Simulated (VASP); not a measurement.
Input of a VASP 6.6.1 run:

The input INCAR:

```
PREC     = Accurate       # precision mode
ENCUT    = 500            # plane-wave cutoff, eV
EDIFF    = 1E-6           # SCF threshold, eV
ISMEAR   = 0              # smearing method
SIGMA    = 0.01           # smearing width, eV
LREAL    = False          # projectors in reciprocal space
LASPH    = True           # aspherical terms in the spheres
NELM     = 200            # most SCF steps
ALGO     = Normal         # electronic algorithm
ISIF     = 2              # what is computed and relaxed
LWAVE    = False          # write WAVECAR
LCHARG   = True           # write CHGCAR
MAGMOM   = 0 0 0 0 0 0    # initial moments
LORBIT   = 11             # projections on sites
LSORBIT  = True           # spin-orbit coupling
GGA_COMPAT= False        
LORBMOM  = True         
GGA      = CA             # functional
LVHAR    = True         
NBANDS   = 30             # bands
```

Contents of KPOINTS:

```
Automatic mesh
0
Gamma
  10 10 10
```

Contents of POSCAR:

```
HgTe
1.0
    0.0000000000      3.2555092067      3.2555092067
    3.2555092067      0.0000000000      3.2555092067
    3.2555092067      3.2555092067      0.0000000000
Hg Te
1 1
Direct
    0.0000000000      0.0000000000      0.0000000000
    0.2500000000      0.2500000000      0.2500000000
```

Potentials or basis: VASP PAW LDA potentials, release 64 (Hg, Te).

Launch:

```sh
$ cat potpaw_LDA.64/Hg/POTCAR potpaw_LDA.64/Te/POTCAR > POTCAR
$ mpirun -np 1 vasp_ncl > vasp.out
```

(1) Predict the net moment.

(2) What does it give for the pressure?

Answers

(1) 0.00 μB per cell.

(2) -1.5 GPa.

Timing: the LDA single point with spin-orbit coupling behind this (2 atoms in its input) needed 3.8 min of wall time on one MPI rank of virtual AMD Turin. The host was shared, so the time is rough.
